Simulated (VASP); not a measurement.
Crystal: Sr2FeCl.

```
Fe Cl Sr
1.0
     1.95677    3.38922    0.00000
    -1.95677    3.38922    0.00000
     0.00000   -2.25948    7.01058
Fe Cl Sr
1 1 2
Direct
  0.50000 0.50000 0.50000
  0.00000 0.00000 0.00000
  0.23080 0.23080 0.69240
  0.76920 0.76920 0.30760
```

| Property | Result |
| --- | --- |
| Program | VASP 6.6.1 |
| Task | relaxation of cell and atoms |
| Functional | PBE |
| Potentials or basis | VASP PAW PBE potentials, release 64 (Fe, Cl, Sr_sv) |
| Cutoff | 600 eV |
| k mesh | 8 × 8 × 8 |
| Occupations | fermi-dirac, width 0.1 eV |
| Spin | no spin polarisation |

At the start: pressure 14.6 GPa; volume 23.25 Å³/atom.

Problem. How do energy, volume and symmetry change on relaxing?

Solution. Over 13 steps the energy falls by 439.9 meV/atom and the volume is 28.63 Å³/atom (+23.1 %); space group R-3m (No. 166, to 0.05 Å).

The path:
```
step  energy change (eV)  largest force (eV/Å)  pressure (GPa)  volume (Å³)
   1              0.0000                3.0590           14.59        92.99
   2             -1.5762                0.6179           -0.74       124.48
   3             -1.5763                0.6047           -0.81       124.75
   4             -1.6395                0.4721           -0.67       122.68
   5             -1.7383                0.1247           -0.25       117.53
   6             -1.6271                0.7269            1.53       107.14
   7             -1.7529                0.0730            0.00       115.12
   8             -1.7531                0.0966            0.05       114.80
   9             -1.7575                0.0619           -0.04       114.90
  10             -1.7593                0.0199           -0.12       114.99
  11             -1.7593                0.0217           -0.12       114.99
  12             -1.7594                0.0059            0.08       114.23
  13             -1.7595                0.0045            0.01       114.51
```

Final structure:
```xyz
4
Lattice="2.0079 3.4778 0.0000 -2.0079 3.4778 0.0000 0.0000 -2.3185 8.1991" Properties=species:S:1:pos:R:3 pbc="T T T"
Fe    0.0000    2.3185    4.0996
Cl    0.0000    0.0000    0.0000
Sr    0.0000    0.0000    6.0014
Sr    0.0000    4.6371    2.1977
```

Caveat: the volume moved by over 15 % at a fixed basis, so the end points are rough; an odd number of electrons without spin polarisation forces a metal; a magnetic or distorted state may lie lower; the run has no spin polarisation.

The PBE cell relaxation behind this (4 atoms in its input) took 39 min on one MPI rank of virtual AMD Turin. Command: `mpirun -np 1 vasp_std > vasp.out`. The host was shared with other jobs.
